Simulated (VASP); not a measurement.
Here is a VASP 6.6.1 calculation.

INCAR

```
SYSTEM = B15As16H
PREC     = Accurate       ! precision mode
ENCUT    = 420            ! plane-wave cutoff, eV
EDIFF    = 1E-6           ! SCF threshold, eV
ISMEAR   = 0              ! smearing method
SIGMA    = 0.01           ! smearing width, eV
LREAL    = Auto         
LASPH    = .TRUE.         ! aspherical terms in the spheres
NELM     = 120            ! most SCF steps
ALGO     = Normal         ! electronic algorithm
ISIF     = 2              ! what is computed and relaxed
LWAVE    = .FALSE.        ! write WAVECAR
LCHARG   = .TRUE.         ! write CHGCAR
GGA      = PE             ! functional
LELF     = .TRUE.         ! ELF
LVHAR    = .TRUE.       
NBANDS   = 85             ! bands
GGA_COMPAT= .FALSE.
```

File KPOINTS:

```
Automatic mesh
0
Gamma
  1 1 1
  0.25 0.25 0.25
```

Contents of POSCAR:

```
B15As16H
1.0
   -4.8093417967      4.8093417967     -4.8093417967
    4.8093417967      4.8093417967      4.8093417967
    4.8093417967     -4.8093417967     -4.8093417967
B As H
15 16 1
Direct
    0.0024128651      0.0015389975      0.7508550075
   -0.0048382377      0.2490444853      0.4983304957
    0.0011593558      0.5018553695      0.2517662174
    0.0042318963      0.7526416167      0.0022516800
    0.2489570137     -0.0044718439      0.4981518782
    0.2480598042      0.2486246099      0.2438115608
    0.2546237842      0.5033584867      0.0047762236
    0.2513663878      0.7510040078      0.7521281965
    0.5016030632      0.0027044705      0.2507436736
    0.5027221952      0.2518679953     -0.0008133031
    0.5028379566      0.7562900494      0.5044490797
    0.7524058052      0.0044318675      0.0015524069
    0.7564044554      0.2547124275      0.7524545514
    0.7496610965      0.5028866210      0.5013383088
    0.7527083595      0.7533517792      0.2538532391
    0.0001439119      0.0007466334     -0.0022441234
    0.0053071867      0.2518373972      0.7522839004
    0.0021336410      0.5026552951      0.5025989119
    0.0010985671      0.7493011604      0.2502271112
    0.2527138892      0.0024715886      0.7515056458
    0.2280549143      0.2283784284      0.4772233163
    0.2518929032      0.5033001768      0.2547450192
    0.2538325560      0.7529166609      0.0024978187
    0.5030303469      0.0054553193      0.5013098483
    0.5020680034      0.2531992027      0.2516930763
    0.5056440764      0.5066537706      0.0102789538
    0.5055259731      0.7594671501      0.7548569379
    0.7489094457      0.0011223148      0.2502406362
    0.7532463901      0.2540419760      0.0018506072
    0.7599920242      0.5047082570      0.7563153606
    0.7522410107      0.7534137137      0.5036570311
    0.4083936734      0.4085645923      0.6551926209
```

Potentials or basis: VASP PAW PBE potentials, release 64 (B, As, H).

Run with:

```console
$ cat potpaw_PBE.64/B/POTCAR potpaw_PBE.64/As/POTCAR potpaw_PBE.64/H/POTCAR > POTCAR
$ mpirun -np 1 vasp_std > vasp.out
```

Task: Estimate the pressure.

Result: 2.1 GPa.

Task: Estimate the largest force.

Result: 0.099 eV/Å.

Stress tensor (GPa, compression positive):
```
 2.14  0.94 -0.66
 0.94  1.85 -0.87
-0.66 -0.87  2.21
```

Caveat: the k points lie up to 0.92 Å⁻¹ apart, too coarse for converged energies, forces and pressures.

Run time: the PBE single point behind this (32 atoms in its input) needed 1.7 min on one MPI rank of Intel Xeon 8259CL. The host was shared with other jobs, which can slow a run.
